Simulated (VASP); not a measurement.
# TiC (Fm-3m) in VASP: relaxation of volume and atoms at fixed shape with LDA

Aim: the relaxation of volume and atoms at fixed shape of TiC with LDA.

Program: VASP 6.6.1. These are calculated values, not measurements. Logs are shortened: lines on timing, memory, paths and dates and some standing lists are left out, and cuts for length are marked.

**1. The cell of the first run**

It takes space group Fm-3m (No. 225, cubic). The conventional cell has a = 4.319 Å, b = 4.319 Å, c = 4.319 Å, α = 90.00°, β = 90.00°, γ = 90.00°. Within 2.9 Å of Ti (site symmetry m-3m) lie 6 C at 2.16 Å. Within 2.9 Å of C (site symmetry m-3m) lie 6 Ti at 2.16 Å.

**2. Relaxation of volume and atoms at fixed shape, LDA**

Contents of INCAR:

```
SYSTEM = TiC
ALGO = Normal
EDIFF = 1E-7
EDIFFG = -0.03
ENCUT = 600
GGA = CA
GGA_COMPAT = .FALSE.
IBRION = 2
ISIF = 8
ISMEAR = 0
LASPH = .TRUE.
LCHARG = .FALSE.
LREAL = .FALSE.
LWAVE = .FALSE.
NELM = 120
NELMIN = 4
NSW = 80
PREC = Accurate
SIGMA = 0.1
```

Contents of KPOINTS:

```
k-points
0
G
  9 9 9
  0 0 0
```

Contents of POSCAR:

```
TiC
1.0
    0.0000000000      2.1593000000      2.1593000000
    2.1593000000      0.0000000000      2.1593000000
    2.1593000000      2.1593000000      0.0000000000
Ti C
1 1
Direct
    0.0000000000      0.0000000000      0.0000000000
    0.5000000000      0.5000000000      0.5000000000
```

Potentials or basis: VASP PAW LDA potentials, release 64 (Ti_sv, C).

Run with:

```sh
> cat potpaw_LDA.64/Ti_sv/POTCAR potpaw_LDA.64/C/POTCAR > POTCAR
> mpirun -np 1 vasp_std > vasp.out
```

OUTCAR:

```text
SYSTEM = TiC
   EDIFF = 1E-7
   EDIFFG = -0.03
   ENCUT = 600
   GGA = CA
   IBRION = 2
   ISIF = 8
   ISMEAR = 0
   LASPH = .TRUE.
   LREAL = .FALSE.
   NELM = 120
   NELMIN = 4
   NSW = 80
   PREC = Accurate

 ion  position               nearest neighbor table
   1  0.000  0.000  0.000-   2 2.16   2 2.16   2 2.16   2 2.16   2 2.16   2 2.16
   2  0.500  0.500  0.500-   1 2.16   1 2.16   1 2.16   1 2.16   1 2.16   1 2.16

  LATTYP: Found a face centered cubic cell.
 ALAT       =     4.3186000000

  Lattice vectors:

 A1 = (   0.0000000000,   2.1593000000,   2.1593000000)
 A2 = (   2.1593000000,   0.0000000000,   2.1593000000)
 A3 = (   2.1593000000,   2.1593000000,   0.0000000000)

Analysis of symmetry for initial positions (statically):
=====================================================================
 Subroutine PRICEL returns:
 Original cell was already a primitive cell.

 Routine SETGRP: Setting up the symmetry group for a
 face centered cubic supercell.

 Subroutine GETGRP returns: Found 48 space group operations
 (whereof 48 operations were pure point group operations)
 out of a pool of 48 trial point group operations.

The static configuration has the point symmetry O_h .

Analysis of symmetry for dynamics (positions and initial velocities):
=====================================================================
 Subroutine PRICEL returns:
 Original cell was already a primitive cell.

 Routine SETGRP: Setting up the symmetry group for a
 face centered cubic supercell.

 Subroutine GETGRP returns: Found 48 space group operations
 (whereof 48 operations were pure point group operations)
 out of a pool of 48 trial point group operations.

The dynamic configuration has the point symmetry O_h .

 Subroutine INISYM returns: Found 48 space group operations
 (whereof 48 operations are pure point group operations),
 and found     1 'primitive' translations

----------------------------------------------------------------------------------------

                                     Primitive cell

  volume of cell :      20.1358

  direct lattice vectors                    reciprocal lattice vectors
     0.000000000  2.159300000  2.159300000    -0.231556523  0.231556523  0.231556523
     2.159300000  0.000000000  2.159300000     0.231556523 -0.231556523  0.231556523
     2.159300000  2.159300000  0.000000000     0.231556523  0.231556523 -0.231556523

  length of vectors
     3.053711345  3.053711345  3.053711345     0.401067663  0.401067663  0.401067663

  position of ions in fractional coordinates (direct lattice)
     0.000000000  0.000000000  0.000000000
     0.500000000  0.500000000  0.500000000

  ion indices of the primitive-cell ions
   primitive index   ion index
                 1           1
                 2           2

----------------------------------------------------------------------------------------

 KPOINTS: k-points

Automatic generation of k-mesh.
 Grid dimensions read from file:
 generate k-points for:    9    9    9

 Generating k-lattice:

  Cartesian coordinates                     Fractional coordinates (reciprocal lattice)
    -0.025728503  0.025728503  0.025728503     0.111111111  0.000000000  0.000000000
     0.025728503 -0.025728503  0.025728503     0.000000000  0.111111111  0.000000000
     0.025728503  0.025728503 -0.025728503     0.000000000  0.000000000  0.111111111

  Length of vectors
     0.044563074  0.044563074  0.044563074

  Shift w.r.t. Gamma in fractional coordinates (k-lattice)
     0.000000000  0.000000000  0.000000000

 Subroutine IBZKPT returns following result:
 ===========================================

 Found     35 irreducible k-points:

 Following reciprocal coordinates:
            Coordinates               Weight
  0.000000  0.000000  0.000000      1.000000
  0.111111  0.000000  0.000000      8.000000
  0.222222  0.000000  0.000000      8.000000
  0.333333  0.000000  0.000000      8.000000
  0.444444  0.000000  0.000000      8.000000
  0.111111  0.111111  0.000000      6.000000
[... 16 lines left out ...]
 -0.333333  0.333333  0.000000     12.000000
  0.444444  0.444444  0.000000      6.000000
 [... further k-points ...]
   k-points           NKPTS =     35   k-points in BZ     NKDIM =     35   number of bands    NBANDS=     12
   number of dos      NEDOS =    301   number of ions     NIONS =      2
   total plane-waves  NPLWV =  13824
   dimension x,y,z NGX =    24 NGY =   24 NGZ =   24
   dimension x,y,z NGXF=    48 NGYF=   48 NGZF=   48
   ions per type =               1   1
   NGX,Y,Z   is equivalent  to a cutoff of  13.07, 13.07, 13.07 a.u.
   NGXF,Y,Z  is equivalent  to a cutoff of  26.13, 26.13, 26.13 a.u.
 SYSTEM =  TiC
   PREC   = accura    normal or accurate (medium, high low for compatibility)
   ISTART =      0    job   : 0-new  1-cont  2-samecut
   ICHARG =      2    charge: 1-file 2-atom 10-const
   ISPIN  =      1    spin polarized calculation?
   LNONCOLLINEAR =      F non collinear calculations
   LSORBIT =      F    spin-orbit coupling
   LASPH  =      T    aspherical Exc in radial PAW
   ENCUT  =  600.0 eV  44.10 Ry    6.64 a.u.   6.10  6.10  6.10*2*pi/ulx,y,z
   NELM   =    120;   NELMIN=  4; NELMDL= -5     # of ELM steps
   EDIFF  = 0.1E-06   stopping-criterion for ELM
   LREAL  =      F    real-space projection
   EDIFFG = -.3E-01   stopping-criterion for IOM
   NSW    =     80    number of steps for IOM
   IBRION =      2    ionic relax: 0-MD 1-quasi-New 2-CG
   NFREE  =      1    steps in history (QN), initial steepest desc. (CG)
   ISIF   =      8    stress and relaxation
   ISYM   =      2    0-nonsym 1-usesym 2-fastsym
   POTIM  = 0.5000    time-step for ionic-motion
   TEBEG  =    0.0;   TEEND  =   0.0 temperature during run
   PSTRESS=    0.0 pullay stress
   NELECT =      16.0000    total number of electrons
   NUPDOWN=      -1.0000    fix difference up-down
   EMIN   =  10.00;   EMAX   =-10.00  energy-range for DOS
   EFERMI =   0.00;   METHOD = LEGACY
   ISMEAR =     0;   SIGMA  =   0.10  broadening in eV -4-tet -1-fermi 0-gaus
   EFERMI_NEDOS =   21; number of points for ismear=-14 and -15
   IALGO  =     38    algorithm
   IMIX   =      4    mixing-type and parameters
     AMIX     =   0.40;   BMIX     =  1.00
     AMIX_MAG =   1.60;   BMIX_MAG =  1.00
  volume/ion in A,a.u.               =      10.07        67.94
  Fermi-wavevector in a.u.,A,eV,Ry     =   1.516323  2.865436 31.283015  2.299237
  Thomas-Fermi vector in A             =   2.625728
   LORBIT       =      0    0 simple, 1 ext, 2 COOP (PROOUT), +10 PAW based schemes
   GGA     = CA    functional components
   LHFCALC =     F    Hartree Fock is set to
   AEXX    =    0.0000 exact exchange contribution
   IVDW    =     0    specifies the selected vdW correction
   LEPSILON=     F    determine dielectric tensor
   LRPA    =     F    only Hartree local field effects (RPA)
 conjugate gradient relaxation of ions
 non-spin polarized calculation
 Gauss-broadening in eV      SIGMA  =   0.10
  energy-cutoff  :      600.00
  volume of cell :       20.14
 maximum number of plane-waves:       684
   NGX = 13   NGY = 13   NGZ = 13

--------------------------------------- Ionic step        1  -------------------------------------------

 number of electron      16.0000002 magnetization

 Free energy of the ion-electron system (eV)
  ---------------------------------------------------
  ext. energy  EPLUGINS =         0.00000000
  ---------------------------------------------------
  free energy    TOTEN  =       -20.51534448 eV

  energy without entropy =      -20.51344241  energy(sigma->0) =      -20.51439345

------------------------ aborting loop because EDIFF is reached ----------------------------------------

  FORCE on cell =-STRESS in cart. coord.  units (eV):
  Direction    XX          YY          ZZ          XY          YZ          ZX
  --------------------------------------------------------------------------------------
  -------------------------------------------------------------------------------------
  Total       -1.2468881     -1.2468881     -1.2468881      0.0000000      0.0000000     -0.0000000
  in kB      -99.2131229    -99.2131229    -99.2131229      0.0000000      0.0000000     -0.0000000
  external PRESSURE =     -99.2131229 kB  Pullay stress =       0.0000000 kB
[... 21 lines left out ...]
  energy  without entropy=      -20.5134424111  energy(sigma->0) =      -20.51439345

--------------------------------------- Ionic step        2  -------------------------------------------

 number of electron      15.9999996 magnetization

 E-fermi :  10.4734     XC(G=0): -13.5004

 val. band max:       10.3139549350   @ k =   0.1111   0.0000   0.0000
 cond. band min:      10.4931271940   @ k =   0.4444   0.4444   0.0000
 fundamental gap:      0.1791722590
 Fermi energy:        10.4734267468

 k-point     1 :       0.0000    0.0000    0.0000
  band No.  band energies     occupation
      1     -45.1294      2.00000
      2     -21.4663      2.00000
      3     -21.4663      2.00000
      4     -21.4663      2.00000
      5      -2.1902      2.00000
      6      11.1280      0.00000
      7      11.1280      0.00000
      8      11.1280      0.00000
      9      12.2895      0.00000
     10      12.2895      0.00000
     11      12.2895      0.00000
     12      12.3993      0.00000
[... 378 lines left out ...]
  energy  without entropy=      -20.4880012178  energy(sigma->0) =      -20.48893852

--------------------------------------- Ionic step        3  -------------------------------------------

 number of electron      16.0000003 magnetization

 Free energy of the ion-electron system (eV)
  ---------------------------------------------------
  ext. energy  EPLUGINS =         0.00000000
  ---------------------------------------------------
  free energy    TOTEN  =       -20.53953014 eV

  energy without entropy =      -20.53760604  energy(sigma->0) =      -20.53856809

 E-fermi :   9.7829     XC(G=0): -13.2180

 val. band max:        9.7687511548   @ k =   0.4444   0.4444   0.0000
 cond. band min:       9.8344701851   @ k =   0.1111   0.1111   0.0000
 fundamental gap:      0.0657190303
 Fermi energy:         9.7828753553

 k-point     1 :       0.0000    0.0000    0.0000
  band No.  band energies     occupation
      1     -45.9522      2.00000
      2     -22.3305      2.00000
      3     -22.3305      2.00000
      4     -22.3305      2.00000
      5      -2.6249      2.00000
      6      10.4404      0.00000
      7      10.4404      0.00000
      8      10.4404      0.00000
      9      11.5458      0.00000
     10      11.5458      0.00000
     11      11.5458      0.00000
     12      11.6073      0.00000
[... 374 lines left out ...]
  FREE ENERGIE OF THE ION-ELECTRON SYSTEM (eV)
  ---------------------------------------------------
  free  energy   TOTEN  =       -20.5395301373 eV

  energy  without entropy=      -20.5376060437  energy(sigma->0) =      -20.53856809

 reached required accuracy - stopping structural energy minimisation
```

Run time: 28 s. Hardware: 1 thread of Intel Xeon 8481C, shared host; peak memory 0.14 GiB.

What came out:

| Item | Value |
| --- | --- |
| Free energy | -20.5395 eV |
| Relaxed volume | 9.69 Å³/atom |
| Relaxed cell | a = 3.015 Å, b = 3.015 Å, c = 3.015 Å, α = 60.00°, β = 60.00°, γ = 60.00° |
| Space group after relaxing (to 0.1 Å) | Fm-3m (No. 225) |
| Energy gained by relaxing | 12.1 meV/atom |
| Ionic steps | 3 |
| Pressure after relaxing | -0.1 GPa |
| Band gap on the k mesh | zero (bands 8 and 9 overlap by 1.04 eV) |

The path:
| step | energy change (eV) | largest force (eV/Å) | pressure (GPa) | volume (Å³) |
| --- | --- | --- | --- | --- |
| 1 | 0.0000 | 0.0000 | -9.92 | 20.14 |
| 2 | 0.0255 | 0.0000 | 16.53 | 18.37 |
| 3 | -0.0242 | 0.0000 | -0.14 | 19.39 |

Final structure:
```yaml
crystal:
  lattice:
    - [0.00000, 2.13227, 2.13227]
    - [2.13227, 0.00000, 2.13227]
    - [2.13227, 2.13227, 0.00000]
  atoms:
    - { symbol: Ti, position: [0.00000, 0.00000, 0.00000] }
    - { symbol: C, position: [0.50000, 0.50000, 0.50000] }
```

LDA usually gives volumes a few per cent too small. Zero-point motion and thermal expansion aren't in these numbers.

The gap in the log of VASP goes by the Fermi energy; the results here count the filled bands.